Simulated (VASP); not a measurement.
# PrScO (Imma) in VASP: relaxation of cell and atoms with PBE

Aim: the relaxation of cell and atoms of PrScO with PBE.

Everything below comes from runs of VASP 6.6.1. Logs are shortened: lines on timing, memory, paths and dates and some standing lists are left out, and cuts for length are marked.

## Step 1: The cell of the first run

The structure is orthorhombic, space group Imma (No. 74). The conventional cell has a = 5.396 Å, b = 5.412 Å, c = 7.732 Å, α = 90.00°, β = 90.00°, γ = 90.00°. Pr (site symmetry 2/m) has 2 Pr at 2.71 Å and 4 O at 2.72 Å and 6 Sc at 3.17 to 3.19 Å within 3.6 Å. Sc (site symmetry mm2) has 6 O at 3.17 to 3.21 Å and 6 Pr at 3.17 to 3.19 Å and 4 Sc at 3.30 to 3.34 Å within 4.2 Å. O (site symmetry 2/m) has 2 O at 2.70 Å and 4 Pr at 2.72 Å and 6 Sc at 3.17 to 3.21 Å within 3.6 Å.

The cell was generated, and may not be a known phase.

## Step 2: Relaxation of cell and atoms, PBE

INCAR

```
SYSTEM = PrScO
PREC = Accurate
ENCUT = 600
EDIFF = 1E-7
ISMEAR = 0
SIGMA = 0.2
LREAL = .FALSE.
LASPH = .TRUE.
NELM = 200
ALGO = Normal
ISIF = 3
LWAVE = .FALSE.
LCHARG = .FALSE.
GGA = PE
IBRION = 2
NSW = 36
EDIFFG = -0.08
GGA_COMPAT = .FALSE.
NELMIN = 4
LMAXMIX = 6
```

KPOINTS

```
Automatic mesh
0
G
  4 4 4
  0 0 0
```

POSCAR

```
PrScO
1.0
   -2.6981630800      2.7058957900      3.8661056100
    2.6981630800     -2.7058957900      3.8661056100
    2.6981630800      2.7058957900     -3.8661056100
Pr Sc O
2 2 2
Direct
    0.5000000000      0.0000000000      0.5000000000
    0.0000000000      0.0000000000      0.0000000000
    0.3769739900      0.6269739900      0.7500000000
    0.6230260100      0.3730260100      0.2500000000
    0.0000000000      0.0000000000      0.5000000000
    0.0000000000      0.5000000000      0.0000000000
```

Potentials or basis: VASP PAW PBE potentials, release 64 (Pr_3, Sc_sv, O), 4f in core.

Command:

```console
$ cat potpaw_PBE.64/Pr_3/POTCAR potpaw_PBE.64/Sc_sv/POTCAR potpaw_PBE.64/O/POTCAR > POTCAR
$ mpirun -np 1 vasp_std > vasp.out
```

OUTCAR:

```text
SYSTEM = PrScO
   PREC = Accurate
   ENCUT = 600
   EDIFF = 1E-7
   ISMEAR = 0
   LREAL = .FALSE.
   LASPH = .TRUE.
   NELM = 200
   ISIF = 3
   GGA = PE
   IBRION = 2
   NSW = 36
   EDIFFG = -0.08
   NELMIN = 4

 ion  position               nearest neighbor table
   1  0.500  0.000  0.500-   2 2.71   2 2.71   6 2.72   5 2.72   5 2.72   6 2.72   3 3.17   4 3.17
                             4 3.17   3 3.17   4 3.19   3 3.19
   2  0.000  0.000  0.000-   1 2.71   1 2.71   6 2.72   5 2.72   6 2.72   5 2.72   4 3.17   3 3.17
                             4 3.17   3 3.17   3 3.19   4 3.19
   3  0.377  0.627  0.750-   1 3.17   1 3.17   2 3.17   2 3.17   2 3.19   1 3.19   4 3.30   4 3.30
                             4 3.34   4 3.34
   4  0.623  0.373  0.250-   1 3.17   1 3.17   2 3.17   2 3.17   2 3.19   1 3.19   3 3.30   3 3.30
                             3 3.34   3 3.34
   5  0.000  0.000  0.500-   1 2.72   2 2.72   2 2.72   1 2.72
   6  0.000  0.500  0.000-   1 2.72   2 2.72   2 2.72   1 2.72

  LATTYP: Found a body centered orthorhombic cell.
 ALAT       =     5.3963261600
 B/A-ratio  =     1.0028659165
 C/A-ratio  =     1.4328658036

  Lattice vectors:

 A1 = (  -2.6981630800,   2.7058957900,   3.8661056100)
 A2 = (   2.6981630800,  -2.7058957900,   3.8661056100)
 A3 = (   2.6981630800,   2.7058957900,  -3.8661056100)

Analysis of symmetry for initial positions (statically):
=====================================================================
 Subroutine PRICEL returns:
 Original cell was already a primitive cell.

 Routine SETGRP: Setting up the symmetry group for a
 body centered orthorhombic supercell.

 Subroutine GETGRP returns: Found  8 space group operations
 (whereof  4 operations were pure point group operations)
 out of a pool of  8 trial point group operations.

The static configuration has the point symmetry C_2h.
 The point group associated with its full space group is D_2h.

Analysis of symmetry for dynamics (positions and initial velocities):
=====================================================================
 Subroutine PRICEL returns:
 Original cell was already a primitive cell.

 Routine SETGRP: Setting up the symmetry group for a
 body centered orthorhombic supercell.

 Subroutine GETGRP returns: Found  8 space group operations
 (whereof  4 operations were pure point group operations)
 out of a pool of  8 trial point group operations.

The dynamic configuration has the point symmetry C_2h.
 The point group associated with its full space group is D_2h.

 Subroutine INISYM returns: Found  8 space group operations
 (whereof  4 operations are pure point group operations),
 and found     1 'primitive' translations

----------------------------------------------------------------------------------------

[... 117 lines left out ...]
   LORBIT       =      0    0 simple, 1 ext, 2 COOP (PROOUT), +10 PAW based schemes
   GGA     = PE    functional components
   LHFCALC =     F    Hartree Fock is set to
   AEXX    =    0.0000 exact exchange contribution
   IVDW    =     0    specifies the selected vdW correction
   LEPSILON=     F    determine dielectric tensor
   LRPA    =     F    only Hartree local field effects (RPA)
 conjugate gradient relaxation of ions
 non-spin polarized calculation
 Gauss-broadening in eV      SIGMA  =   0.20
  energy-cutoff  :      600.00
  volume of cell :      112.90
 maximum number of plane-waves:      3794
 NGX is ok and might be reduce to    48
   NGX = 21   NGY = 21   NGZ = 21

--------------------------------------- Ionic step        1  -------------------------------------------

 number of electron      55.9999998 magnetization

 Free energy of the ion-electron system (eV)
  ---------------------------------------------------
  ext. energy  EPLUGINS =         0.00000000
  ---------------------------------------------------
  free energy    TOTEN  =       -34.06684441 eV

  energy without entropy =      -33.94023982  energy(sigma->0) =      -34.00354211

------------------------ aborting loop because EDIFF is reached ----------------------------------------

  FORCE on cell =-STRESS in cart. coord.  units (eV):
  Direction    XX          YY          ZZ          XY          YZ          ZX
  --------------------------------------------------------------------------------------
  -------------------------------------------------------------------------------------
  Total        7.8944658      7.7627479     -7.4696606      0.0000000      0.0000000      0.0000000
  in kB      112.0263958    110.1572536   -105.9981983      0.0000000      0.0000000      0.0000000
  external PRESSURE =      38.7284837 kB  Pullay stress =       0.0000000 kB
[... 67 lines left out ...]
--------------------------------------- Ionic step        3  -------------------------------------------

 number of electron      56.0000001 magnetization

 E-fermi :   3.6441     XC(G=0):  -9.8907

 val. band max:        3.6208727511   @ k =   0.5000   0.5000   0.2500
 cond. band min:       3.6633809515   @ k =   0.5000   0.5000   0.5000
 fundamental gap:      0.0425082004
 Fermi energy:         3.6441356030

 k-point     1 :       0.0000    0.0000    0.0000
  band No.  band energies     occupation
      1     -46.1728      2.00000
      2     -46.1627      2.00000
      3     -32.5896      2.00000
      4     -32.4212      2.00000
      5     -24.9212      2.00000
      6     -24.9010      2.00000
[... 670 lines left out ...]
  FREE ENERGIE OF THE ION-ELECTRON SYSTEM (eV)
  ---------------------------------------------------
  free  energy   TOTEN  =       -36.6606243726 eV

  energy  without entropy=      -36.5064422546  energy(sigma->0) =      -36.58353331

[... ionic steps 4 to 15 ...]

--------------------------------------- Ionic step       16  -------------------------------------------

 number of electron      56.0000004 magnetization

------------------------ aborting loop because EDIFF is reached ----------------------------------------
[... 75 lines left out ...]
--------------------------------------- Ionic step       18  -------------------------------------------

 number of electron      56.0000004 magnetization

 Free energy of the ion-electron system (eV)
  ---------------------------------------------------
  ext. energy  EPLUGINS =         0.00000000
  ---------------------------------------------------
  free energy    TOTEN  =       -43.00488888 eV

  energy without entropy =      -42.91277006  energy(sigma->0) =      -42.95882947

 E-fermi :   4.7155     XC(G=0): -10.4103

 val. band max:        4.7110183193   @ k =   0.2500   0.5000   0.0000
 cond. band min:       4.7274652344   @ k =   0.5000   0.5000   0.5000
 fundamental gap:      0.0164469151
 Fermi energy:         4.7155202911

 k-point     1 :       0.0000    0.0000    0.0000
  band No.  band energies     occupation
      1     -44.9354      2.00000
      2     -44.9263      2.00000
      3     -31.6798      2.00000
      4     -31.5912      2.00000
      5     -23.7709      2.00000
      6     -23.7494      2.00000
[... 670 lines left out ...]
  FREE ENERGIE OF THE ION-ELECTRON SYSTEM (eV)
  ---------------------------------------------------
  free  energy   TOTEN  =       -43.0048888805 eV

  energy  without entropy=      -42.9127700575  energy(sigma->0) =      -42.95882947

 reached required accuracy - stopping structural energy minimisation
```

CONTCAR:

```text
PrScO
   1.00000000000000
    -2.8792136228947887    3.6745682511090911    2.8418691639822602
     2.8792136228947887   -3.6745682511090911    2.8418691639822602
     2.8792136228947887    3.6745682511090911   -2.8418691639822602
  Pr              Sc              O
     2     2     2
Direct
     0.5000000000000000    1.0000000000000000    0.5000000000000000
     1.0000000000000000    1.0000000000000000    0.0000000000000000
     0.2539274195599205    0.5039274195599207    0.7500000000000000
     0.7460725804400793    0.4960725804400795    0.2500000000000000
     1.0000000000000000    1.0000000000000000    0.5000000000000000
     1.0000000000000000    0.5000000000000000    0.0000000000000000

  0.00000000E+00  0.00000000E+00  0.00000000E+00
  0.00000000E+00  0.00000000E+00  0.00000000E+00
  0.00000000E+00  0.00000000E+00  0.00000000E+00
  0.00000000E+00  0.00000000E+00  0.00000000E+00
  0.00000000E+00  0.00000000E+00  0.00000000E+00
  0.00000000E+00  0.00000000E+00  0.00000000E+00
```

Run time: 39 min. Hardware: 1 thread of Intel Xeon Platinum 8259CL at 2.50GHz (Skylake/Cascade Lake), shared host; peak memory 0.4 GiB.

Results:

```yaml
Free_energy: -43.0049 eV
Relaxed_volume: 20.04 Å³/atom
Relaxed_cell: a = 5.465 Å, b = 5.465 Å, c = 5.465 Å, α = 116.42°, β = 95.50°, γ = 117.34°
Space_group_after_relaxing_to_0.1_Å: Imma (No. 74)
Energy_gained_by_relaxing: 1489.7 meV/atom
Ionic_steps: 18
Pressure_after_relaxing: 0.1 GPa
Largest_force_after_relaxing: 0.040 eV/Å
Band_gap_on_the_k_mesh: zero (bands 28 and 29 overlap by 0.18 eV)
```

Forces on the atoms (eV/Å):
```
Pr   0.000  0.000  0.000
Pr   0.000  0.000  0.000
Sc   0.000  0.000 -0.040
Sc   0.000  0.000  0.040
O    0.000  0.000  0.000
O    0.000  0.000  0.000
```

Step by step:
```tsv
step	energy change (eV)	largest force (eV/Å)	pressure (GPa)	volume (Å³)
1	0.0000	0.0043	3.87	112.90
2	-1.1974	1.2119	-0.54	119.90
3	-2.5938	4.4208	-6.28	133.25
4	-2.5527	3.5565	-5.37	130.36
5	-3.2787	4.1654	-6.19	130.52
6	-4.6339	4.9605	-7.59	128.20
7	-6.1474	4.1970	-6.29	122.63
8	-7.0257	0.4124	7.65	110.11
9	-7.2301	2.2295	-0.66	115.18
10	-7.2784	1.6148	1.23	113.74
11	-7.8976	1.3086	1.02	114.67
12	-8.7873	0.4634	1.66	116.25
13	-8.7917	0.3992	1.83	116.31
14	-8.8747	0.5618	-0.15	118.99
15	-8.8968	0.6808	-1.68	121.32
16	-8.9362	0.1494	0.00	120.11
17	-8.9365	0.0993	0.16	120.00
18	-8.9380	0.0396	0.14	120.27
```

Final structure:
```
Pr Sc O
1.0
    -2.87921    3.67457    2.84187
     2.87921   -3.67457    2.84187
     2.87921    3.67457   -2.84187
Pr Sc O
2 2 2
Direct
  0.50000 0.00000 0.50000
  0.00000 0.00000 0.00000
  0.25393 0.50393 0.75000
  0.74607 0.49607 0.25000
  0.00000 0.00000 0.50000
  0.00000 0.50000 0.00000
```

Levels at points of the mesh, in eV from the Fermi level:
| k point | band 26 | band 27 | band 28 | band 29 | band 30 | band 31 |
| --- | --- | --- | --- | --- | --- | --- |
| (0.00, 0.00, 0.00) | -1.58 | -1.55 | -0.87 | 0.71 | 1.42 | 1.49 |
| (0.50, 0.00, 0.00) | -1.11 | -0.29 | -0.18 | -0.06 | 0.12 | 0.37 |
| (0.00, 0.50, 0.00) | -0.92 | -0.30 | -0.29 | -0.06 | 0.79 | 1.24 |
| (0.50, 0.50, 0.00) | -1.30 | -0.47 | -0.47 | 0.24 | 0.24 | 1.14 |
| (0.50, 0.50, 0.50) | -0.93 | -0.04 | 0.01 | 0.38 | 0.68 | 1.23 |

Caveat: spin-orbit coupling is left out, which moves the levels of the heavy elements; the 4f electrons are frozen in the core, so they carry no moment and show no levels; the run has no spin polarisation; the relaxation stopped at a loose force limit of 0.08 eV/Å, so its end isn't a converged minimum. With open d or f shells a metallic result of PBE can be an artefact of self-interaction; +U or a hybrid may open a gap.
